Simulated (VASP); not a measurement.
# Cr (I4/mmm) in VASP: notebook

Runs on Cr. Level: PBE. Tasks: single point.

Program: VASP 6.6.1. These are calculated values, not measurements. Logs are shortened: lines on timing, memory, paths and dates and some standing lists are left out, and cuts for length are marked.

## Step 1: The cell of the first run

The structure is tetragonal, space group I4/mmm (No. 139). The conventional cell has a = 2.923 Å, b = 2.923 Å, c = 2.806 Å, α = 90.00°, β = 90.00°, γ = 90.00°. Within 3.3 Å of Cr (site symmetry 4/mmm) lie 14 Cr at 2.50 to 2.92 Å.

## Step 2: Single point, PBE

INCAR

```
SYSTEM = Cr
  PREC = Accurate
  ENCUT = 520
  EDIFF = 1E-6
  ISMEAR = 0
  SIGMA = 0.15
  LREAL = .FALSE.
  LASPH = .TRUE.
  NELM = 100
  ALGO = Fast
  ISIF = 2
  LWAVE = .FALSE.
  LCHARG = .FALSE.
  GGA = PE
  NBANDS = 12
```

KPOINTS

```
Automatic mesh
0
G
  26 26 26
  0 0 0
```

POSCAR

```
Cr
1.0
   -1.4617051946      1.4617051946      1.4032369868
    1.4617051946     -1.4617051946      1.4032369868
    1.4617051946      1.4617051946     -1.4032369868
Cr
1
Direct
    0.0000000000      0.0000000000      0.0000000000
```

Potentials or basis: VASP PAW PBE potentials, release 64 (Cr_pv).

Started as:

```sh
cat potpaw_PBE.64/Cr_pv/POTCAR > POTCAR
mpirun -np 1 vasp_std > vasp.out
```

OUTCAR:

```text
SYSTEM = Cr
   PREC = Accurate
   ENCUT = 520
   EDIFF = 1E-6
   ISMEAR = 0
   LREAL = .FALSE.
   LASPH = .TRUE.
   NELM = 100
   ISIF = 2
   GGA = PE

 ion  position               nearest neighbor table
   1  0.000  0.000  0.000-

  LATTYP: Found a body centered tetragonal cell.
 ALAT       =     2.9234103892
 C/A-ratio  =     0.9600000000

  Lattice vectors:

 A1 = (  -1.4617051946,   1.4617051946,   1.4032369868)
 A2 = (   1.4617051946,  -1.4617051946,   1.4032369868)
 A3 = (   1.4617051946,   1.4617051946,  -1.4032369868)

Analysis of symmetry for initial positions (statically):
=====================================================================
 Subroutine PRICEL returns:
 Original cell was already a primitive cell.

 Routine SETGRP: Setting up the symmetry group for a
 body centered tetragonal supercell.

 Subroutine GETGRP returns: Found 16 space group operations
 (whereof 16 operations were pure point group operations)
 out of a pool of 16 trial point group operations.

The static configuration has the point symmetry D_4h.

Analysis of symmetry for dynamics (positions and initial velocities):
=====================================================================
 Subroutine PRICEL returns:
 Original cell was already a primitive cell.

 Routine SETGRP: Setting up the symmetry group for a
 body centered tetragonal supercell.

 Subroutine GETGRP returns: Found 16 space group operations
 (whereof 16 operations were pure point group operations)
 out of a pool of 16 trial point group operations.

The dynamic configuration has the point symmetry D_4h.

 Subroutine INISYM returns: Found 16 space group operations
 (whereof 16 operations are pure point group operations),
 and found     1 'primitive' translations

----------------------------------------------------------------------------------------

                                     Primitive cell

  volume of cell :      11.9925

  direct lattice vectors                    reciprocal lattice vectors
    -1.461705195  1.461705195  1.403236987     0.000000000  0.342066240  0.356319000
     1.461705195 -1.461705195  1.403236987     0.342066240  0.000000000  0.356319000
     1.461705195  1.461705195 -1.403236987     0.342066240  0.342066240  0.000000000

  length of vectors
     2.498447156  2.498447156  2.498447156     0.493935767  0.493935767  0.483754716

  position of ions in fractional coordinates (direct lattice)
     0.000000000  0.000000000  0.000000000
[... 77 lines left out ...]
   LREAL  =      F    real-space projection
   EDIFFG = 0.1E-04   stopping-criterion for IOM
   NSW    =      0    number of steps for IOM
   IBRION =     -1    ionic relax: 0-MD 1-quasi-New 2-CG
   NFREE  =      0    steps in history (QN), initial steepest desc. (CG)
   ISIF   =      2    stress and relaxation
   ISYM   =      2    0-nonsym 1-usesym 2-fastsym
   POTIM  = 0.5000    time-step for ionic-motion
   TEBEG  =    0.0;   TEEND  =   0.0 temperature during run
   PSTRESS=    0.0 pullay stress
   NELECT =      12.0000    total number of electrons
   NUPDOWN=      -1.0000    fix difference up-down
   EMIN   =  10.00;   EMAX   =-10.00  energy-range for DOS
   EFERMI =   0.00;   METHOD = LEGACY
   ISMEAR =     0;   SIGMA  =   0.15  broadening in eV -4-tet -1-fermi 0-gaus
   EFERMI_NEDOS =   21; number of points for ismear=-14 and -15
   IALGO  =     68    algorithm
   IMIX   =      4    mixing-type and parameters
     AMIX     =   0.40;   BMIX     =  1.00
     AMIX_MAG =   1.60;   BMIX_MAG =  1.00
  volume/ion in A,a.u.               =      11.99        80.93
  Fermi-wavevector in a.u.,A,eV,Ry     =   1.637439  3.094310 36.480015  2.681205
  Thomas-Fermi vector in A             =   2.728578
   LORBIT       =      0    0 simple, 1 ext, 2 COOP (PROOUT), +10 PAW based schemes
   GGA     = PE    functional components
   LHFCALC =     F    Hartree Fock is set to
   AEXX    =    0.0000 exact exchange contribution
   IVDW    =     0    specifies the selected vdW correction
   LEPSILON=     F    determine dielectric tensor
   LRPA    =     F    only Hartree local field effects (RPA)
 non-spin polarized calculation
 RMM-DIIS sequential band-by-band and
 Gauss-broadening in eV      SIGMA  =   0.15
  energy-cutoff  :      520.00
  volume of cell :       11.99
 maximum number of plane-waves:       338
   NGX =  9   NGY =  9   NGZ =  9

 number of electron      11.9999995 magnetization

 Free energy of the ion-electron system (eV)
  ---------------------------------------------------
  ext. energy  EPLUGINS =         0.00000000
  ---------------------------------------------------
  free energy    TOTEN  =        -9.49229640 eV

  energy without entropy =       -9.48350880  energy(sigma->0) =       -9.48790260

 E-fermi :  10.4467     XC(G=0): -13.4570

 val. band max:       10.4460062720   @ k =  -0.2692   0.3077   0.1154
 cond. band min:      10.4477030448   @ k =  -0.3077   0.3846   0.2692
 fundamental gap:      0.0016967727
 Fermi energy:        10.4467046746

 k-point     1 :       0.0000    0.0000    0.0000
  band No.  band energies     occupation
      1     -32.3351      2.00000
      2     -32.3351      2.00000
      3     -32.3137      2.00000
      4       2.7271      2.00000
      5       9.3700      2.00000
      6       9.7023      2.00000
      7       9.7023      2.00000
      8      11.3518      0.00000
      9      11.6971      0.00000
     10      17.5341      0.00000
     11      32.1531      0.00000
     12      32.1623      0.00000
[... 331 lines left out ...]
 k-point    24 :       0.3846    0.0385   -0.0000
  band No.  band energies     occupation
      1     -33.0644      2.00000
      2     -32.5790      2.00000
      3     -32.3453      2.00000
      4       6.2176      2.00000
      5       8.1218      2.00000
      6      10.4656      0.85892
      7      11.5490      0.00000
      8      11.9873      0.00000
      9      12.8359      0.00000
     10      17.5302      0.00000
     11      21.5932      0.00000
     12      27.4972      0.00000

 [... further k-points ...]
[... 5 lines left out ...]
  --------------------------------------------------------------------------------------
  -------------------------------------------------------------------------------------
  Total       -1.0055911     -1.0055911     -0.0275973     -0.0000000      0.0000000      0.0000000
  in kB     -134.3449695   -134.3449695     -3.6869491     -0.0000000      0.0000000      0.0000000
  external PRESSURE =     -90.7922960 kB  Pullay stress =       0.0000000 kB

 VOLUME and BASIS-vectors are now :
 -----------------------------------------------------------------------------
  energy-cutoff  :      520.00
  volume of cell :       11.99
      direct lattice vectors                 reciprocal lattice vectors
    -1.461705195  1.461705195  1.403236987     0.000000000  0.342066240  0.356319000
     1.461705195 -1.461705195  1.403236987     0.342066240  0.000000000  0.356319000
     1.461705195  1.461705195 -1.403236987     0.342066240  0.342066240  0.000000000

 POSITION                                       TOTAL-FORCE (eV/Angst)
 -----------------------------------------------------------------------------------
      0.00000      0.00000      0.00000        -0.000000      0.000000      0.000000
 -----------------------------------------------------------------------------------
    total drift:                                0.000000     -0.000000      0.000000

  FREE ENERGIE OF THE ION-ELECTRON SYSTEM (eV)
  ---------------------------------------------------
  free  energy   TOTEN  =        -9.4922964002 eV

  energy  without entropy=       -9.4835087968  energy(sigma->0) =       -9.48790260
```

stdout:

```text
POSCAR found type information on POSCAR Cr
 POSCAR found :  1 types and       1 ions
 scaLAPACK will be used
 LDA part: xc-table for (Slater+PW92), standard interpolation
 POSCAR, INCAR and KPOINTS ok, starting setup
 FFT: planning ... GRIDC
 FFT: planning ... GRID_SOFT
 FFT: planning ... GRID
 WAVECAR not read
 entering main loop
WARNING in EDDRMM: call to ZHEGV failed, returncode =   6  3     10
WARNING in EDDRMM: call to ZHEGV failed, returncode =   8  4     10
WARNING in EDDRMM: call to ZHEGV failed, returncode =   6  3     10
```

It took 94 s on 1 thread of Intel Xeon Platinum 8488C (Sapphire Rapids), shared host; peak memory 0.29 GiB.

What came out:

* Free energy: -9.4923 eV
* Pressure: -9.1 GPa
* Band gap on the k mesh: zero (band 6 reaches 12.74 eV, above the bottom of band 7 at 9.64 eV)

Stress tensor (GPa, compression positive):
```
-13.43   0.00   0.00
  0.00 -13.43   0.00
  0.00   0.00  -0.37
```

Levels at points of the mesh, in eV from the Fermi level:
| k point | band 3 | band 4 | band 5 | band 6 | band 7 | band 8 | band 9 | band 10 |
| --- | --- | --- | --- | --- | --- | --- | --- | --- |
| (0.00, 0.00, 0.00) | -42.76 | -7.72 | -1.08 | -0.74 | -0.74 | 0.91 | 1.25 | 7.09 |
| (0.50, 0.00, 0.00) | -42.79 | -4.25 | -2.45 | 1.11 | 1.16 | 1.55 | 2.69 | 7.08 |
| (0.50, 0.50, 0.00) | -42.77 | -4.23 | -2.06 | 0.79 | 0.84 | 1.30 | 2.65 | 7.08 |
| (0.50, 0.50, 0.50) | -43.28 | -4.14 | -4.02 | 2.29 | 2.29 | 2.36 | 7.08 | 9.79 |

Caveat: the run has no spin polarisation.

## Step 3: Single point, PBE

INCAR

```
SYSTEM = Cr
PREC     = Accurate       ! precision mode
ENCUT    = 520            ! plane-wave cutoff, eV
EDIFF    = 1E-7           ! SCF threshold, eV
ISMEAR   = 0              ! smearing method
SIGMA    = 0.15           ! smearing width, eV
LREAL    = .FALSE.        ! projectors in reciprocal space
LASPH    = .TRUE.         ! aspherical terms in the spheres
NELM     = 100            ! most SCF steps
ALGO     = Fast           ! electronic algorithm
ISIF     = 2              ! what is computed and relaxed
LWAVE    = .FALSE.        ! write WAVECAR
LCHARG   = .FALSE.        ! write CHGCAR
GGA      = PE             ! functional
NBANDS   = 12             ! bands
```

KPOINTS

```
regular mesh
0
G
  26 26 26
  0 0 0
```

POSCAR

```
Cr
1.0
   -1.4186886743      1.4186886743      1.4896231080
    1.4186886743     -1.4186886743      1.4896231080
    1.4186886743      1.4186886743     -1.4896231080
Cr
1
Direct
    0.0000000000      0.0000000000      0.0000000000
```

Potentials or basis: VASP PAW PBE potentials, release 64 (Cr_pv).

Started as:

```sh
cat potpaw_PBE.64/Cr_pv/POTCAR > POTCAR
mpirun -np 1 vasp_std > vasp.out
```

Wall time 1.7 min (1 thread of Intel Xeon Platinum 8488C (Sapphire Rapids), shared host); peak memory 0.29 GiB.

Results (log left out):

```
Free energy            : -9.4874 eV
Pressure               : -9.0 GPa
Band gap on the k mesh : zero (band 6 reaches 12.71 eV, above the bottom of band 7 at 9.80 eV)
```

Stress tensor (GPa, compression positive):
```
 -4.08   0.00   0.00
  0.00  -4.08   0.00
  0.00   0.00 -18.73
```

Levels at points of the mesh, in eV from the Fermi level:
```tsv
k point	band 2	band 3	band 4	band 5	band 6	band 7	band 8	band 9	band 10	band 11
(0.00, 0.00, 0.00)	-42.77	-42.77	-7.72	-0.97	-0.97	-0.61	0.88	1.26	7.09	21.33
(0.50, 0.00, 0.00)	-43.01	-42.78	-4.23	-2.17	0.85	0.89	1.44	2.65	7.08	9.33
(0.50, 0.50, 0.00)	-43.06	-42.80	-4.27	-2.62	1.32	1.34	1.54	2.72	7.08	9.80
(0.50, 0.50, 0.50)	-43.30	-43.30	-4.16	-4.01	2.26	2.35	2.35	7.08	9.13	10.87
```

Caveat: the run has no spin polarisation. Spin polarisation is off, so any magnetic state and its effect on volume and gap are missing.
